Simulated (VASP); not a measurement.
Set up this calculation in VASP 6.6.1, as the native input.

| Item | Value |
| --- | --- |
| Task | single point |
| Functional | PBE |
| Potentials or basis | VASP PAW PBE potentials, release 64 (Ta_pv, Cu) |
| Cutoff | 600 eV |
| k mesh | 5 × 5 × 2 |
| Occupations | gaussian, width 0.2 eV |
| Spin | no spin polarisation |
| Dipole correction | no |
| Further INCAR settings | ALGO = Normal; EDIFF = 1e-06; NBANDS = 42 |

The structure of Ta5Cu lies in POSCAR:

```
Ta5Cu
1.0
    3.7090980983     -0.0000000030      0.0000000000
   -1.8545490465      3.2121731797      0.0000000000
    0.0000000000      0.0000000000     11.3504325045
Ta Cu
5 1
Direct
    0.0000000000      0.0000000000      0.3824672644
    0.0000000000      0.0000000000      0.6175327356
    0.6666666667      0.3333333333      0.7766254025
    0.6666666667      0.3333333333      0.2233745975
    0.0000000000      0.0000000000      0.0000000000
    0.6666666667      0.3333333333      0.0000000000
```

The cell was generated, and may not be a known phase.

These files were run (other wordings do the same):

INCAR

```
SYSTEM = Ta5Cu
ALGO = Normal
EDIFF = 1E-6
ENCUT = 600
GGA = PE
GGA_COMPAT = .False.
ISIF = 2
ISMEAR = 0
LASPH = .True.
LCHARG = .True.
LELF = .True.
LREAL = .False.
LVHAR = .True.
LWAVE = .False.
NBANDS = 42
NELM = 120
PREC = Accurate
SIGMA = 0.2
```

KPOINTS

```
k-points
0
Gamma
  5 5 2
  0 0 0
```

Potentials or basis: VASP PAW PBE potentials, release 64 (Ta_pv, Cu).

Command:

```bash
$ cat potpaw_PBE.64/Ta_pv/POTCAR potpaw_PBE.64/Cu/POTCAR > POTCAR
$ mpirun -np 1 vasp_std > vasp.out
```

Results of the run:

- Pressure: 0.3 GPa
- Largest force: 0.055 eV/Å
- Band gap on the k mesh: zero (bands 33 and 34 overlap by 0.55 eV)

Caveat: the k points lie up to 0.39 Å⁻¹ apart, too coarse for converged energies and pressures of a metal; spin-orbit coupling is left out, which moves the levels of the heavy elements.

Run time: 88 s on 1 thread of Intel Xeon 8481C (shared host), peak memory 0.3 GiB.
